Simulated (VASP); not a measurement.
Wanted: the native input for a VASP 6.6.1 run.

* Task: single point
* Functional: PBE
* Potentials or basis: VASP PAW PBE potentials, release 64 (H, Al)
* Cutoff: 520 eV
* k mesh: 5 × 5 × 3
* Occupations: gaussian, width 0.0679 eV
* Spin: no spin polarisation
* Dipole correction: no
* Further INCAR settings: ALGO = Normal; EDIFF = 1e-06; NBANDS = 20

The structure of Al2H lies in POSCAR:

```
Al2H
1.0
    4.3314040000      0.0000000000      0.0000000000
   -2.1657020000      3.7511100000      0.0000000000
    0.0000000000      0.0000000000      6.0334770000
H Al
3 6
Direct
    0.5000000000      0.5000000000      0.1667000000
    0.0000000000      0.5000000000      0.8333700000
    0.5000000000      0.0000000000      0.5000300000
    0.8382000000      0.1618000000      0.1667000000
    0.6764000000      0.8382000000      0.8333700000
    0.8382000000      0.6764000000      0.5000300000
    0.1618000000      0.8382000000      0.1667000000
    0.3236000000      0.1618000000      0.8333700000
    0.1618000000      0.3236000000      0.5000300000
```

The input as run:

INCAR

```
SYSTEM = Al2H
PREC = Accurate
ENCUT = 520
EDIFF = 1E-6
ISMEAR = 0
SIGMA = 0.0679
LREAL = .FALSE.
LASPH = .TRUE.
NELM = 100
ALGO = Normal
ISIF = 2
LWAVE = .FALSE.
LCHARG = .FALSE.
GGA = PE
NBANDS = 20
```

KPOINTS

```
regular mesh
0
G
  5 5 3
  0 0 0
```

Potentials or basis: VASP PAW PBE potentials, release 64 (H, Al).

Command:

```bash
$ cat potpaw_PBE.64/H/POTCAR potpaw_PBE.64/Al/POTCAR > POTCAR
$ mpirun -np 1 vasp_std > vasp.out
```

Results of the run:

```json
{
 "Pressure": "25.5 GPa",
 "Largest force": "1.753 eV/Å",
 "Band gap on the k mesh": "zero (an odd number of electrons rules out a gap without spin polarisation)"
}
```

Caveat: the stress differs along the axes, from 23 to 30 GPa; forces of over 1 eV/Å act on the atoms, so gaps and moduli don't describe the material at rest.

It took 13 s on 1 thread of Intel Xeon 8481C (shared host), peak memory 0.21 GiB.
